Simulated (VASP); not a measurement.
# KAs2 (Pnnm) in VASP: single point with PBE

Aim: the single point of KAs2 with PBE.

Everything below comes from runs of VASP 6.6.1. Logs are shortened: lines on timing, memory, paths and dates and some standing lists are left out, and cuts for length are marked.

## 1. The cell of the first run

The typed cell holds 6 atoms: a = 5.038 Å, b = 8.719 Å, c = 4.448 Å, α = 90.00°, β = 90.00°, γ = 90.00°.

## 2. Single point, PBE

The input, INCAR:

```
SYSTEM = KAs2
PREC = Accurate
ENCUT = 510
EDIFF = 1E-6
ISMEAR = 0
SIGMA = 0.1
LREAL = .FALSE.
LASPH = .TRUE.
NELM = 120
ALGO = Normal
ISIF = 2
LWAVE = .FALSE.
LCHARG = .TRUE.
GGA = PE
LELF = .TRUE.
LVHAR = .TRUE.
NBANDS = 48
GGA_COMPAT = .FALSE.
```

The input, KPOINTS:

```
regular mesh
0
G
  4 4 4
  0 0 0
```

The input, POSCAR:

```
KAs2
1.0
    5.0379177921      0.0000000000      0.0000000000
    0.0000000000      8.7189771728      0.0000000000
    0.0000000000      0.0000000000      4.4481224632
K As
2 4
Direct
    0.0000000000      0.0000000000      0.0000000000
    0.5000000000      0.5000000000      0.5000000000
   -0.0001534262      0.3726965741      0.0000000000
    1.0001534262      0.6273034259      0.0000000000
    0.4998465738      0.1273034259      0.5000000000
    0.5001534262      0.8726965741      0.5000000000
```

Potentials or basis: VASP PAW PBE potentials, release 64 (K_sv, As_d).

Run with:

```sh
$ cat potpaw_PBE.64/K_sv/POTCAR potpaw_PBE.64/As_d/POTCAR > POTCAR
$ mpirun -np 1 vasp_std > vasp.out
```

OUTCAR:

```text
SYSTEM = KAs2
   PREC = Accurate
   ENCUT = 510
   EDIFF = 1E-6
   ISMEAR = 0
   LREAL = .FALSE.
   LASPH = .TRUE.
   NELM = 120
   ISIF = 2
   GGA = PE

 ion  position               nearest neighbor table
   1  0.000  0.000  0.000-   3 3.25   4 3.25
   2  0.500  0.500  0.500-   5 3.25   6 3.25
   3  1.000  0.373  0.000-   4 2.22   1 3.25
   4  0.000  0.627  0.000-   3 2.22   1 3.25
   5  0.500  0.127  0.500-   6 2.22   2 3.25
   6  0.500  0.873  0.500-   5 2.22   2 3.25

  LATTYP: Found a simple orthorhombic cell.
 ALAT       =     4.4481224632
 B/A-ratio  =     1.1325942201
 C/A-ratio  =     1.9601477353

  Lattice vectors:

 A1 = (   0.0000000000,   0.0000000000,   4.4481224632)
 A2 = (   5.0379177921,   0.0000000000,   0.0000000000)
 A3 = (   0.0000000000,   8.7189771728,   0.0000000000)

Analysis of symmetry for initial positions (statically):
=====================================================================
 Subroutine PRICEL returns:
 Original cell was already a primitive cell.

 Routine SETGRP: Setting up the symmetry group for a
 simple orthorhombic supercell.

 Subroutine GETGRP returns: Found  8 space group operations
 (whereof  4 operations were pure point group operations)
 out of a pool of  8 trial point group operations.

The static configuration has the point symmetry C_2h.
 The point group associated with its full space group is D_2h.

Analysis of symmetry for dynamics (positions and initial velocities):
=====================================================================
 Subroutine PRICEL returns:
 Original cell was already a primitive cell.

 Routine SETGRP: Setting up the symmetry group for a
 simple orthorhombic supercell.

 Subroutine GETGRP returns: Found  8 space group operations
 (whereof  4 operations were pure point group operations)
 out of a pool of  8 trial point group operations.

The dynamic configuration has the point symmetry C_2h.
 The point group associated with its full space group is D_2h.

 Subroutine INISYM returns: Found  8 space group operations
 (whereof  4 operations are pure point group operations),
 and found     1 'primitive' translations

----------------------------------------------------------------------------------------

                                     Primitive cell

  volume of cell :     195.3860

  direct lattice vectors                    reciprocal lattice vectors
     5.037917792  0.000000000  0.000000000     0.198494704  0.000000000  0.000000000
     0.000000000  8.718977173  0.000000000     0.000000000  0.114692352  0.000000000
     0.000000000  0.000000000  4.448122463     0.000000000  0.000000000  0.224813954

  length of vectors
     5.037917792  8.718977173  4.448122463     0.198494704  0.114692352  0.224813954

  position of ions in fractional coordinates (direct lattice)
     0.000000000  0.000000000  0.000000000
     0.500000000  0.500000000  0.500000000
     0.999846574  0.372696574  0.000000000
     0.000153426  0.627303426  0.000000000
     0.499846574  0.127303426  0.500000000
     0.500153426  0.872696574  0.500000000

  ion indices of the primitive-cell ions
   primitive index   ion index
                 1           1
                 2           2
                 3           3
                 4           4
                 5           5
                 6           6

----------------------------------------------------------------------------------------

 KPOINTS: regular mesh

Automatic generation of k-mesh.
 Grid dimensions read from file:
 generate k-points for:    4    4    4

 Generating k-lattice:

  Cartesian coordinates                     Fractional coordinates (reciprocal lattice)
     0.049623676  0.000000000  0.000000000     0.250000000  0.000000000  0.000000000
     0.000000000  0.028673088  0.000000000     0.000000000  0.250000000  0.000000000
     0.000000000  0.000000000  0.056203489     0.000000000  0.000000000  0.250000000

  Length of vectors
     0.049623676  0.028673088  0.056203489

  Shift w.r.t. Gamma in fractional coordinates (k-lattice)
     0.000000000  0.000000000  0.000000000

 Subroutine IBZKPT returns following result:
 ===========================================

 Found     27 irreducible k-points:

 Following reciprocal coordinates:
            Coordinates               Weight
  0.000000  0.000000  0.000000      1.000000
  0.250000  0.000000  0.000000      2.000000
  0.500000  0.000000  0.000000      1.000000
  0.000000  0.250000  0.000000      2.000000
  0.250000  0.250000  0.000000      4.000000
  0.500000  0.250000  0.000000      2.000000
[... 16 lines left out ...]
  0.250000  0.250000  0.500000      4.000000
  0.500000  0.250000  0.500000      2.000000
 [... further k-points ...]
   k-points           NKPTS =     27   k-points in BZ     NKDIM =     27   number of bands    NBANDS=     48
   number of dos      NEDOS =    301   number of ions     NIONS =      6
   total plane-waves  NPLWV =  92160
   dimension x,y,z NGX =    40 NGY =   64 NGZ =   36
   dimension x,y,z NGXF=    80 NGYF=  128 NGZF=   72
   ions per type =               2   4
   NGX,Y,Z   is equivalent  to a cutoff of  13.20, 12.20, 13.45 a.u.
   NGXF,Y,Z  is equivalent  to a cutoff of  26.40, 24.41, 26.91 a.u.
 SYSTEM =  KAs2
   PREC   = accura    normal or accurate (medium, high low for compatibility)
   ISTART =      0    job   : 0-new  1-cont  2-samecut
   ICHARG =      2    charge: 1-file 2-atom 10-const
   ISPIN  =      1    spin polarized calculation?
   LNONCOLLINEAR =      F non collinear calculations
   LSORBIT =      F    spin-orbit coupling
   LASPH  =      T    aspherical Exc in radial PAW
   ENCUT  =  510.0 eV  37.48 Ry    6.12 a.u.   9.28 16.05  8.19*2*pi/ulx,y,z
   NELM   =    120;   NELMIN=  2; NELMDL= -5     # of ELM steps
   EDIFF  = 0.1E-05   stopping-criterion for ELM
   LREAL  =      F    real-space projection
[... 7 lines left out ...]
   TEBEG  =    0.0;   TEEND  =   0.0 temperature during run
   PSTRESS=    0.0 pullay stress
   NELECT =      78.0000    total number of electrons
   NUPDOWN=      -1.0000    fix difference up-down
   EMIN   =  10.00;   EMAX   =-10.00  energy-range for DOS
   EFERMI =   0.00;   METHOD = LEGACY
   ISMEAR =     0;   SIGMA  =   0.10  broadening in eV -4-tet -1-fermi 0-gaus
   EFERMI_NEDOS =   21; number of points for ismear=-14 and -15
   IALGO  =     38    algorithm
   IMIX   =      4    mixing-type and parameters
     AMIX     =   0.40;   BMIX     =  1.00
     AMIX_MAG =   1.60;   BMIX_MAG =  1.00
  volume/ion in A,a.u.               =      32.56       219.75
  Fermi-wavevector in a.u.,A,eV,Ry     =   1.205430  2.277932 19.770094  1.453061
  Thomas-Fermi vector in A             =   2.341126
   LORBIT       =      0    0 simple, 1 ext, 2 COOP (PROOUT), +10 PAW based schemes
   GGA     = PE    functional components
   LHFCALC =     F    Hartree Fock is set to
   AEXX    =    0.0000 exact exchange contribution
   IVDW    =     0    specifies the selected vdW correction
   LEPSILON=     F    determine dielectric tensor
   LRPA    =     F    only Hartree local field effects (RPA)
 non-spin polarized calculation
 Gauss-broadening in eV      SIGMA  =   0.10
  energy-cutoff  :      510.00
  volume of cell :      195.39
 maximum number of plane-waves:      5128
 NGX is ok and might be reduce to    40

 number of electron      78.0000001 magnetization

 Free energy of the ion-electron system (eV)
  ---------------------------------------------------
  ext. energy  EPLUGINS =         0.00000000
  ---------------------------------------------------
  free energy    TOTEN  =       -21.39509868 eV

  energy without entropy =      -21.37804492  energy(sigma->0) =      -21.38657180

 E-fermi :   0.8189     XC(G=0):  -8.3172

 val. band max:        0.8017456825   @ k =   0.0000   0.2500   0.5000
 cond. band min:       0.8356937482   @ k =   0.5000   0.5000   0.5000
 fundamental gap:      0.0339480657
 Fermi energy:         0.8189494626

 k-point     1 :       0.0000    0.0000    0.0000
  band No.  band energies     occupation
      1     -34.9090      2.00000
      2     -34.9087      2.00000
      3     -34.8063      2.00000
      4     -34.8058      2.00000
      5     -34.8040      2.00000
      6     -34.8034      2.00000
[... 40 lines left out ...]
     47       4.6394      0.00000
     48       4.8361      0.00000

 k-point     2 :       0.2500    0.0000    0.0000
  band No.  band energies     occupation
      1     -34.9090      2.00000
      2     -34.9087      2.00000
      3     -34.8062      2.00000
      4     -34.8059      2.00000
      5     -34.8039      2.00000
      6     -34.8035      2.00000
[... 40 lines left out ...]
     47       5.2277      0.00000
     48       5.4194      0.00000

 k-point     3 :       0.5000    0.0000    0.0000
  band No.  band energies     occupation
      1     -34.9089      2.00000
      2     -34.9089      2.00000
      3     -34.8061      2.00000
      4     -34.8061      2.00000
      5     -34.8037      2.00000
      6     -34.8037      2.00000
[... 40 lines left out ...]
     47       6.5276      0.00000
     48       6.5276      0.00000

 k-point     4 :       0.0000    0.2500    0.0000
  band No.  band energies     occupation
      1     -34.9090      2.00000
      2     -34.9087      2.00000
      3     -34.8062      2.00000
      4     -34.8059      2.00000
      5     -34.8039      2.00000
      6     -34.8035      2.00000
[... 958 lines left out ...]
     47       6.0901      0.00000
     48       6.0901      0.00000

 k-point    23 :       0.2500    0.2500    0.5000
  band No.  band energies     occupation
      1     -34.9088      2.00000
      2     -34.9088      2.00000
      3     -34.8061      2.00000
      4     -34.8061      2.00000
      5     -34.8037      2.00000
      6     -34.8037      2.00000
[... 40 lines left out ...]
     47       6.3205      0.00000
     48       6.3214      0.00000

 k-point    24 :       0.5000    0.2500    0.5000
  band No.  band energies     occupation
      1     -34.9088      2.00000
      2     -34.9088      2.00000
      3     -34.8061      2.00000
      4     -34.8061      2.00000
      5     -34.8037      2.00000
      6     -34.8037      2.00000
[... 40 lines left out ...]
     47       7.1053      0.00000
     48       7.1133      0.00000

 [... further k-points ...]

------------------------ aborting loop because EDIFF is reached ----------------------------------------

  FORCE on cell =-STRESS in cart. coord.  units (eV):
  Direction    XX          YY          ZZ          XY          YZ          ZX
  --------------------------------------------------------------------------------------
  -------------------------------------------------------------------------------------
  Total        0.0830868      0.0615745      0.1885909      0.0000000      0.0000000      0.0000000
  in kB        0.6813172      0.5049145      1.5464578      0.0000000      0.0000000      0.0000000
  external PRESSURE =       0.9108965 kB  Pullay stress =       0.0000000 kB

 VOLUME and BASIS-vectors are now :
 -----------------------------------------------------------------------------
  energy-cutoff  :      510.00
  volume of cell :      195.39
      direct lattice vectors                 reciprocal lattice vectors
     5.037917792  0.000000000  0.000000000     0.198494704  0.000000000  0.000000000
     0.000000000  8.718977173  0.000000000     0.000000000  0.114692352  0.000000000
     0.000000000  0.000000000  4.448122463     0.000000000  0.000000000  0.224813954

 POSITION                                       TOTAL-FORCE (eV/Angst)
 -----------------------------------------------------------------------------------
      0.00000      0.00000      0.00000         0.000000      0.000000      0.000000
      2.51896      4.35949      2.22406         0.000000      0.000000      0.000000
      5.03714      3.24953      0.00000         0.001041      0.020261      0.000000
      0.00077      5.46944      0.00000        -0.001041     -0.020261      0.000000
      2.51819      1.10996      2.22406         0.001041     -0.020261      0.000000
      2.51973      7.60902      2.22406        -0.001041      0.020261      0.000000
 -----------------------------------------------------------------------------------
    total drift:                               -0.000000     -0.000000     -0.000000

  FREE ENERGIE OF THE ION-ELECTRON SYSTEM (eV)
  ---------------------------------------------------
  free  energy   TOTEN  =       -21.3950986849 eV

  energy  without entropy=      -21.3780449161  energy(sigma->0) =      -21.38657180
```

It took 5.3 min on 1 thread of Intel Xeon Platinum 8259CL at 2.50GHz (Skylake/Cascade Lake), shared host; peak memory 0.39 GiB.

Results:

| Quantity | Value |
| --- | --- |
| Free energy | -21.3951 eV |
| Pressure | 0.1 GPa |
| Largest force | 0.020 eV/Å |
| Band gap on the k mesh | zero (bands 39 and 40 overlap by 1.99 eV) |

Forces in eV/Å, atoms in the order of the input:
```
K    0.000  0.000  0.000
K    0.000  0.000  0.000
As   0.001  0.020  0.000
As  -0.001 -0.020  0.000
As   0.001 -0.020  0.000
As  -0.001  0.020  0.000
```

Levels at points of the mesh, in eV from the Fermi level:
```
           k point  band 35  band 36  band 37  band 38  band 39  band 40  band 41  band 42  band 43  band 44
(0.00, 0.00, 0.00)    -2.19    -1.91    -1.63    -1.25    -0.53     0.27     1.68     1.92     2.74     3.10
(0.50, 0.00, 0.00)    -2.03    -2.03    -1.73    -1.73    -0.03    -0.03     1.08     1.08     4.31     4.31
(0.00, 0.50, 0.00)    -2.22    -2.22    -1.67    -1.67     0.63     0.63     1.14     1.14     2.16     2.16
(0.50, 0.50, 0.00)    -2.92    -2.92    -1.74    -1.74     0.53     0.53     1.12     1.12     3.33     3.33
(0.00, 0.00, 0.50)    -2.22    -2.22    -2.17    -2.17    -0.23    -0.23     0.64     0.64     4.03     4.03
(0.50, 0.00, 0.50)    -2.80    -2.80    -2.02    -2.02    -1.36    -1.36     1.42     1.42     4.03     4.03
(0.00, 0.50, 0.50)    -2.79    -2.79    -2.22    -2.22     0.20     0.20     0.69     0.69     3.40     3.40
(0.50, 0.50, 0.50)    -2.73    -2.73    -2.56    -2.56     0.02     0.02     0.19     0.19     2.82     2.82
```

The gap in the log of VASP goes by the Fermi energy; the results here count the filled bands.